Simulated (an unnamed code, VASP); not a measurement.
## Two plane-wave programs on Ti

POSCAR

```
Ti
1.0
    4.3396206209      0.0000000000      0.0000000000
   -2.1698103104      3.7582217005      0.0000000000
    0.0000000000      0.0000000000      2.6833347900
Ti
3
Direct
    0.0000000000      0.0000000000      0.0000000000
    0.3333333333      0.6666666667      0.5000000000
    0.6666666667      0.3333333333      0.5000000000
```

The input INCAR.step1:

```
PREC = Accurate
ENCUT = 520
ISMEAR = 0
SIGMA = 0.15
LREAL = F
LASPH = T
NELM = 60
NBANDS = 25
GGA = PE
ALGO = Normal
EDIFF = 1E-4
LWAVE = T
LCHARG = F
```

INCAR.step2

```
PREC = Accurate
ENCUT = 520
EDIFF = 1E-6
ISMEAR = 0
SIGMA = 0.15
LREAL = F
LASPH = T
NELM = 60
ALGO = Normal
ISIF = 2
LWAVE = F
LCHARG = F
METAGGA = R2SCAN
LMIXTAU = T
NBANDS = 25
ISTART = 1
```

File KPOINTS:

```
regular mesh
0
Gamma
  12 12 16
```

Input for the unnamed code:

```yaml
crystal:
  lattice:
    - [4.3396206209, 0.0, 0.0]
    - [-2.1698103104, 3.7582217005, 0.0]
    - [0.0, 0.0, 2.68333479]
  atoms:
    - { symbol: Ti, position: [0.0, 0.0, 0.0] }
    - { symbol: Ti, position: [0.3333333333, 0.6666666667, 0.5] }
    - { symbol: Ti, position: [0.6666666667, 0.3333333333, 0.5] }
basis:
  ecutwfc: 500
kpoints:
  mp_grid: { grid: [12, 12, 16] }
hamiltonian:
  xc: r2scan
scf:
  occupations: { method: gaussian, width: 0.15 }
output:
  forces: true
  stress: true
  eigenvalues: true
```

Change from the starting cell: strain -0.050 along x and y, -0.050 along z, atoms carried along.

Alike in both runs: task single point; functional r2SCAN; k mesh 12 × 12 × 16; occupations gaussian, width 0.15 eV; no spin polarisation.

```csv
,VASP,unnamed code
version,VASP 6.6.1,unnamed code
potentials or method,"VASP PAW PBE potentials, release 64 (Ti_sv)","scalar-relativistic, plane waves, PAW"
plane-wave cutoff (eV),520,500
valence electrons in the cell,36,36
```

The unnamed code gave:

| Quantity | Value |
| --- | --- |
| gap on the k mesh at the Fermi level (eV) | none |
| pressure (GPa) | 23.7 |
| traceless stress, the component that is largest in VASP (GPa) | 1.48 |

Estimate VASP's values.

gap on the k mesh at the Fermi level (eV): none; pressure (GPa): 24.4; traceless stress, the component that is largest in VASP (GPa): 1.43.

VASP's potentials were made for PBE, not for r2SCAN. A gap of «none» marks a metal or a gap that the smearing closes. With one functional, cell and mesh, what is left measures potentials, basis and numerics.

How long it took:

|  | unnamed code | VASP |
| --- | --- | --- |
| wall time | 3.6 s | not given |
| run on | 2 threads | 1 core |
| processor | virtual AMD Turin (Zen 5) | AMD EPYC 9R45 (Zen 5) |
| launch command | `dft run input.yaml --threads 2 --pin off --max-ram 5120MiB --backend cpu --events-out ev --progress --plain --runs-dir out` | `mpirun -np 1 vasp_std > vasp.out` |

Each run was timed once on a shared host, so it is rough. A run may also have computed things that aren't shown. The unnamed code was a development build. These times show the scale of the cost.
